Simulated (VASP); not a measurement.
# In3Se2 (P-62m) in VASP: single point with PBE

Aim: the single point of In3Se2 with PBE.

Everything below comes from runs of VASP 6.6.1. Logs are shortened: lines on timing, memory, paths and dates and some standing lists are left out, and cuts for length are marked.

## Step 1: The cell of the first run

The structure is hexagonal, space group P-62m (No. 189). The conventional cell has a = 6.010 Å, b = 6.010 Å, c = 6.333 Å, α = 90.00°, β = 90.00°, γ = 120.00°. Within 3.8 Å of In (site symmetry m2m) lie 2 Se at 2.80 Å and 6 In at 3.32 to 3.79 Å. Within 3.7 Å of Se (site symmetry 3m) lie 3 In at 2.80 Å and 2 Se at 2.83 to 3.50 Å.

The cell was generated, and may not be a known phase.

## Step 2: Single point, PBE

File INCAR:

```
ALGO     = Normal         # electronic algorithm
EDIFF    = 1E-6           # SCF threshold, eV
ENCUT    = 500            # plane-wave cutoff, eV
GGA      = PE             # functional
GGA_COMPAT= False        
ISIF     = 2              # what is computed and relaxed
ISMEAR   = 0              # smearing method
LASPH    = True           # aspherical terms in the spheres
LCHARG   = False          # write CHGCAR
LREAL    = False          # projectors in reciprocal space
LWAVE    = False          # write WAVECAR
NBANDS   = 34             # bands
NELM     = 120            # most SCF steps
PREC     = Accurate       # precision mode
SIGMA    = 0.2            # smearing width, eV
```

File KPOINTS:

```
k-points
0
Gamma
  4 4 3
```

File POSCAR:

```
In3Se2
1.0
    6.0103419303      0.0000000000      0.0000000000
   -3.0051709651      5.2051087970      0.0000000000
    0.0000000000      0.0000000000      6.3325791660
In Se
3 2
Direct
    0.3642602376      0.0000000000      0.5000000000
    0.0000000000      0.3642602376      0.5000000000
    0.6357397624      0.6357397624      0.5000000000
    0.0000000000      0.0000000000      0.2236747535
    0.0000000000      0.0000000000      0.7763252465
```

Potentials or basis: VASP PAW PBE potentials, release 64 (In_d, Se).

Started as:

```console
> cat potpaw_PBE.64/In_d/POTCAR potpaw_PBE.64/Se/POTCAR > POTCAR
> mpirun -np 1 vasp_std > vasp.out
```

OUTCAR:

```text
EDIFF = 1E-6
   ENCUT = 500
   GGA = PE
   ISIF = 2
   ISMEAR = 0
   LASPH = True
   LREAL = False
   NELM = 120
   PREC = Accurate

 ion  position               nearest neighbor table
   1  0.364  0.000  0.500-   4 2.80   5 2.80   3 3.32   2 3.32   3 3.32   2 3.32   2 3.79   3 3.79

   2  0.000  0.364  0.500-   4 2.80   5 2.80   1 3.32   3 3.32   1 3.32   3 3.32   3 3.79   1 3.79

   3  0.636  0.636  0.500-   4 2.80   5 2.80   1 3.32   1 3.32   2 3.32   2 3.32   2 3.79   1 3.79

   4  0.000  0.000  0.224-   2 2.80   3 2.80   1 2.80
   5  0.000  0.000  0.776-   2 2.80   3 2.80   1 2.80

  LATTYP: Found a hexagonal cell.
 ALAT       =     6.0103419303
 C/A-ratio  =     1.0536137943

  Lattice vectors:

 A1 = (   6.0103419303,   0.0000000000,   0.0000000000)
 A2 = (  -3.0051709651,   5.2051087970,   0.0000000000)
 A3 = (   0.0000000000,   0.0000000000,   6.3325791660)

Analysis of symmetry for initial positions (statically):
=====================================================================
 Subroutine PRICEL returns:
 Original cell was already a primitive cell.

 Routine SETGRP: Setting up the symmetry group for a
 hexagonal supercell.

 Subroutine GETGRP returns: Found 12 space group operations
 (whereof 12 operations were pure point group operations)
 out of a pool of 24 trial point group operations.

The static configuration has the point symmetry D_3h.

Analysis of symmetry for dynamics (positions and initial velocities):
=====================================================================
 Subroutine PRICEL returns:
 Original cell was already a primitive cell.

 Routine SETGRP: Setting up the symmetry group for a
 hexagonal supercell.

 Subroutine GETGRP returns: Found 12 space group operations
 (whereof 12 operations were pure point group operations)
 out of a pool of 24 trial point group operations.

The dynamic configuration has the point symmetry D_3h.

 Subroutine INISYM returns: Found 12 space group operations
 (whereof 12 operations are pure point group operations),
 and found     1 'primitive' translations

----------------------------------------------------------------------------------------

                                     Primitive cell

  volume of cell :     198.1115

  direct lattice vectors                    reciprocal lattice vectors
     6.010341930  0.000000000  0.000000000     0.166379885  0.096059471  0.000000000
    -3.005170965  5.205108797  0.000000000     0.000000000  0.192118943  0.000000000
     0.000000000  0.000000000  6.332579166     0.000000000  0.000000000  0.157913541

  length of vectors
     6.010341930  6.010341930  6.332579166     0.192118943  0.192118943  0.157913541

  position of ions in fractional coordinates (direct lattice)
     0.364260238  0.000000000  0.500000000
     1.000000000  0.364260238  0.500000000
     0.635739762  0.635739762  0.500000000
     0.000000000  0.000000000  0.223674753
     0.000000000  0.000000000  0.776325247

  ion indices of the primitive-cell ions
   primitive index   ion index
                 1           1
                 2           2
                 3           3
                 4           4
                 5           5

----------------------------------------------------------------------------------------

 KPOINTS: k-points

Automatic generation of k-mesh.
 Grid dimensions read from file:
 generate k-points for:    4    4    3

 Generating k-lattice:

  Cartesian coordinates                     Fractional coordinates (reciprocal lattice)
     0.041594971  0.024014868  0.000000000     0.250000000 -0.000000000  0.000000000
     0.000000000  0.048029736  0.000000000     0.000000000  0.250000000  0.000000000
     0.000000000  0.000000000  0.052637847     0.000000000  0.000000000  0.333333333

  Length of vectors
     0.048029736  0.048029736  0.052637847

  Shift w.r.t. Gamma in fractional coordinates (k-lattice)
     0.000000000  0.000000000  0.000000000

 Subroutine IBZKPT returns following result:
 ===========================================

 Found      8 irreducible k-points:

 Following reciprocal coordinates:
            Coordinates               Weight
  0.000000  0.000000  0.000000      1.000000
  0.250000 -0.000000  0.000000      6.000000
  0.500000 -0.000000  0.000000      3.000000
  0.250000  0.250000  0.000000      6.000000
  0.000000  0.000000  0.333333      2.000000
  0.250000 -0.000000  0.333333     12.000000
  0.500000 -0.000000  0.333333      6.000000
  0.250000  0.250000  0.333333     12.000000
   k-points           NKPTS =      8   k-points in BZ     NKDIM =      8   number of bands    NBANDS=     34
   number of dos      NEDOS =    301   number of ions     NIONS =      5
   total plane-waves  NPLWV = 110592
   dimension x,y,z NGX =    48 NGY =   48 NGZ =   48
   dimension x,y,z NGXF=    96 NGYF=   96 NGZF=   96
   ions per type =               3   2
   NGX,Y,Z   is equivalent  to a cutoff of  13.28, 13.28, 12.60 a.u.
   NGXF,Y,Z  is equivalent  to a cutoff of  26.55, 26.55, 25.20 a.u.
 SYSTEM =  unknown system
   PREC   = accura    normal or accurate (medium, high low for compatibility)
   ISTART =      0    job   : 0-new  1-cont  2-samecut
   ICHARG =      2    charge: 1-file 2-atom 10-const
   ISPIN  =      1    spin polarized calculation?
   LNONCOLLINEAR =      F non collinear calculations
   LSORBIT =      F    spin-orbit coupling
   LASPH  =      T    aspherical Exc in radial PAW
   ENCUT  =  500.0 eV  36.75 Ry    6.06 a.u.  10.96 10.96 11.55*2*pi/ulx,y,z
   NELM   =    120;   NELMIN=  2; NELMDL= -5     # of ELM steps
   EDIFF  = 0.1E-05   stopping-criterion for ELM
   LREAL  =      F    real-space projection
   EDIFFG = 0.1E-04   stopping-criterion for IOM
   NSW    =      0    number of steps for IOM
   IBRION =     -1    ionic relax: 0-MD 1-quasi-New 2-CG
   NFREE  =      0    steps in history (QN), initial steepest desc. (CG)
   ISIF   =      2    stress and relaxation
   ISYM   =      2    0-nonsym 1-usesym 2-fastsym
   POTIM  = 0.5000    time-step for ionic-motion
   TEBEG  =    0.0;   TEEND  =   0.0 temperature during run
   PSTRESS=    0.0 pullay stress
   NELECT =      51.0000    total number of electrons
   NUPDOWN=      -1.0000    fix difference up-down
   EMIN   =  10.00;   EMAX   =-10.00  energy-range for DOS
   EFERMI =   0.00;   METHOD = LEGACY
   ISMEAR =     0;   SIGMA  =   0.20  broadening in eV -4-tet -1-fermi 0-gaus
   EFERMI_NEDOS =   21; number of points for ismear=-14 and -15
   IALGO  =     38    algorithm
   IMIX   =      4    mixing-type and parameters
     AMIX     =   0.40;   BMIX     =  1.00
     AMIX_MAG =   1.60;   BMIX_MAG =  1.00
  volume/ion in A,a.u.               =      39.62       267.38
  Fermi-wavevector in a.u.,A,eV,Ry     =   1.041426  1.968009 14.756441  1.084568
  Thomas-Fermi vector in A             =   2.176046
   LORBIT       =      0    0 simple, 1 ext, 2 COOP (PROOUT), +10 PAW based schemes
   GGA     = PE    functional components
   LHFCALC =     F    Hartree Fock is set to
   AEXX    =    0.0000 exact exchange contribution
   IVDW    =     0    specifies the selected vdW correction
   LEPSILON=     F    determine dielectric tensor
   LRPA    =     F    only Hartree local field effects (RPA)
 non-spin polarized calculation
 Gauss-broadening in eV      SIGMA  =   0.20
  energy-cutoff  :      500.00
  volume of cell :      198.11
 maximum number of plane-waves:      5045
 NGX is ok and might be reduce to    48

 number of electron      50.9999995 magnetization

 Free energy of the ion-electron system (eV)
  ---------------------------------------------------
  ext. energy  EPLUGINS =         0.00000000
  ---------------------------------------------------
  free energy    TOTEN  =       -15.58597872 eV

  energy without entropy =      -15.55270700  energy(sigma->0) =      -15.56934286

 E-fermi :   2.2703     XC(G=0):  -7.4064

 val. band max:        2.2429999194   @ k =   0.2500   0.2500   0.3333
 cond. band min:       2.5158262516   @ k =   0.5000  -0.0000   0.3333
 fundamental gap:      0.2728263322
 Fermi energy:         2.2702542633

 k-point     1 :       0.0000    0.0000    0.0000
  band No.  band energies     occupation
      1     -12.1800      2.00000
      2     -12.1689      2.00000
      3     -12.0908      2.00000
      4     -12.0549      2.00000
      5     -12.0528      2.00000
      6     -12.0528      2.00000
[... 26 lines left out ...]
     33       6.5645      0.00000
     34       8.0366      0.00000

 k-point     2 :       0.2500   -0.0000    0.0000
  band No.  band energies     occupation
      1     -12.2068      2.00000
      2     -12.1960      2.00000
      3     -12.0953      2.00000
      4     -12.0720      2.00000
      5     -12.0647      2.00000
      6     -12.0489      2.00000
[... 26 lines left out ...]
     33       6.9646      0.00000
     34       7.5141      0.00000

 k-point     3 :       0.5000   -0.0000    0.0000
  band No.  band energies     occupation
      1     -12.2324      2.00000
      2     -12.2142      2.00000
      3     -12.1198      2.00000
      4     -12.0952      2.00000
      5     -12.0439      2.00000
      6     -12.0298      2.00000
[... 26 lines left out ...]
     33       7.2991      0.00000
     34       7.3726      0.00000

 k-point     4 :       0.2500    0.2500    0.0000
  band No.  band energies     occupation
      1     -12.2200      2.00000
      2     -12.2108      2.00000
      3     -12.1344      2.00000
      4     -12.1323      2.00000
      5     -12.0584      2.00000
      6     -12.0167      2.00000
[... 26 lines left out ...]
     33       6.9086      0.00000
     34       7.4754      0.00000

 k-point     5 :       0.0000    0.0000    0.3333
  band No.  band energies     occupation
      1     -12.2195      2.00000
      2     -12.1458      2.00000
      3     -12.0746      2.00000
      4     -12.0549      2.00000
      5     -12.0527      2.00000
      6     -12.0527      2.00000
[... 26 lines left out ...]
     33       7.9607      0.00000
     34       8.6560      0.00000

 k-point     6 :       0.2500   -0.0000    0.3333
  band No.  band energies     occupation
      1     -12.2457      2.00000
      2     -12.1732      2.00000
      3     -12.0939      2.00000
      4     -12.0682      2.00000
      5     -12.0649      2.00000
      6     -12.0471      2.00000
[... 26 lines left out ...]
     33       7.7694      0.00000
     34       8.3852      0.00000

 k-point     7 :       0.5000   -0.0000    0.3333
  band No.  band energies     occupation
      1     -12.2652      2.00000
      2     -12.2041      2.00000
      3     -12.1196      2.00000
      4     -12.0874      2.00000
      5     -12.0454      2.00000
      6     -12.0297      2.00000
[... 26 lines left out ...]
     33       7.1007      0.00000
     34       7.4456      0.00000

 k-point     8 :       0.2500    0.2500    0.3333
  band No.  band energies     occupation
      1     -12.2623      2.00000
      2     -12.1889      2.00000
      3     -12.1344      2.00000
      4     -12.1287      2.00000
      5     -12.0586      2.00000
      6     -12.0172      2.00000
[... 26 lines left out ...]
     33       7.0468      0.00000
     34       8.3028      0.00000

------------------------ aborting loop because EDIFF is reached ----------------------------------------

  FORCE on cell =-STRESS in cart. coord.  units (eV):
  Direction    XX          YY          ZZ          XY          YZ          ZX
  --------------------------------------------------------------------------------------
  -------------------------------------------------------------------------------------
  Total       -0.0258646     -0.0258646      0.3197658     -0.0000000      0.0000000      0.0000000
  in kB       -0.2091737     -0.2091737      2.5860269     -0.0000000      0.0000000      0.0000000
  external PRESSURE =       0.7225599 kB  Pullay stress =       0.0000000 kB

 VOLUME and BASIS-vectors are now :
 -----------------------------------------------------------------------------
  energy-cutoff  :      500.00
  volume of cell :      198.11
      direct lattice vectors                 reciprocal lattice vectors
     6.010341930  0.000000000  0.000000000     0.166379885  0.096059471  0.000000000
    -3.005170965  5.205108797  0.000000000     0.000000000  0.192118943  0.000000000
     0.000000000  0.000000000  6.332579166     0.000000000  0.000000000  0.157913541

 POSITION                                       TOTAL-FORCE (eV/Angst)
 -----------------------------------------------------------------------------------
      2.18933      0.00000      3.16629         0.044454      0.000000      0.000000
     -1.09466      1.89601      3.16629        -0.022227      0.038498      0.000000
      1.91051      3.30909      3.16629        -0.022227     -0.038498      0.000000
      0.00000      0.00000      1.41644         0.000000      0.000000      0.040005
      0.00000      0.00000      4.91614         0.000000      0.000000     -0.040005
 -----------------------------------------------------------------------------------
    total drift:                               -0.000000     -0.000000      0.000000

  FREE ENERGIE OF THE ION-ELECTRON SYSTEM (eV)
  ---------------------------------------------------
  free  energy   TOTEN  =       -15.5859787244 eV

  energy  without entropy=      -15.5527069956  energy(sigma->0) =      -15.56934286
```

Wall time 57 s (1 thread of Intel Xeon (Emerald Rapids), shared host); peak memory 0.33 GiB.

Results:

```
Free energy            : -15.5860 eV
Pressure               : 0.1 GPa
Largest force          : 0.044 eV/Å
Band gap on the k mesh : zero (an odd number of electrons rules out a gap without spin polarisation)
```

Forces on the atoms (eV/Å):
```
In   0.044  0.000  0.000
In  -0.022  0.038  0.000
In  -0.022 -0.038  0.000
Se   0.000  0.000  0.040
Se   0.000  0.000 -0.040
```

Caveat: spin-orbit coupling is left out, which moves the levels of the heavy elements.

The gap in the log of VASP goes by the Fermi energy; the results here count the filled bands.